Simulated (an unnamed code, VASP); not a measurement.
Two plane-wave programs on HPb

The input INCAR:

```
  PREC = Accurate
  ENCUT = 520
  EDIFF = 1E-6
  ISMEAR = -1
  SIGMA = 0.05
  LREAL = F
  LASPH = T
  NELM = 60
  ALGO = Normal
  ISIF = 2
  LWAVE = F
  LCHARG = F
  LDIPOL = T
  IDIPOL = 3
  DIPOL = 0.5 0.5 0.500
  GGA = PS
  NBANDS = 23
```

The input KPOINTS:

```
regular mesh
0
Gamma
  12 12 1
```

The input POSCAR:

```
HPb
1.0
    4.6662284575      0.0000000000      0.0000000000
   -2.3331142288      4.0410723841      0.0000000000
    0.0000000000      0.0000000000     20.4218000000
Pb H
2 2
Direct
    0.3333333333      0.6666666667      0.4799438513
    0.6666666667      0.3333333333      0.5200561487
    0.3333333333      0.6666666667      0.3917391839
    0.6666666667      0.3333333333      0.6082608161
```

Input for the unnamed code:

```yaml
crystal:
  lattice:
    - [4.6662284575, 0.0, 0.0]
    - [-2.3331142288, 4.0410723841, 0.0]
    - [0.0, 0.0, 20.4218]
  atoms:
    - { symbol: Pb, position: [0.3333333333, 0.6666666667, 0.4799438513] }
    - { symbol: Pb, position: [0.6666666667, 0.3333333333, 0.5200561487] }
    - { symbol: H, position: [0.3333333333, 0.6666666667, 0.3917391839] }
    - { symbol: H, position: [0.6666666667, 0.3333333333, 0.6082608161] }
kpoints:
  mp_grid: { grid: [12, 12, 1] }
  band_path:
    path:
      - [0.0, 0.0, 0.0]
      - [0.5, 0.0, 0.0]
      - [0.3333333333, 0.3333333333, 0.0]
      - [0.0, 0.0, 0.0]
      - [0.0, 0.0, 0.5]
      - [0.5, 0.0, 0.5]
      - [0.3333333333, 0.3333333333, 0.5]
      - [0.0, 0.0, 0.5]
      - [0.5, 0.0, 0.5]
    npoints: 8
scf:
  occupations: { method: fermi_dirac, width: 0.05 }
hamiltonian:
  xc: pbesol
  pseudopotentials: { kind: paw }
output:
  forces: true
  stress: true
  eigenvalues: true
efield:
  axis: 3
  amplitude: 0
  dipole_correction: true
```

Change from the starting cell: plane stretched by 0.95, PAW files.

Alike in both runs: task single point; functional PBEsol; k mesh 12 × 12 × 1; occupations fermi-dirac, width 0.05 eV; no spin polarisation.

|  | VASP | unnamed code |
| --- | --- | --- |
| version | VASP 6.6.1 | unnamed code |
| potentials or method | VASP PAW PBE potentials, release 64 (Pb_d, H) | PAW with the unnamed code's default frozen-core files, scalar-relativistic |
| plane-wave cutoff (eV) | 520 | 420 |
| valence electrons in the cell | 30 | 30 |

|  | VASP | unnamed code | unnamed code less VASP |
| --- | --- | --- | --- |
| rms of the force components (eV/Å) | 0.253 | 0.248 | -0.0045 |

VASP's potentials were made for PBE, not for PBEsol. Atom by atom the forces differ by 0.006 eV/Å (rms over components).

Neither program's run includes spin-orbit coupling.

Run times:

- unnamed code: 13 s of wall time on 2 threads of an Arm Neoverse V2, started by `dft run input.yaml --threads 2 --pin off --max-ram 5120MiB --backend cpu --events-out ev --progress --plain --runs-dir out`.

Each time is that of a single run on a host shared with other jobs, which can slow it. A time includes anything else that the run computed. The unnamed code was a development build.
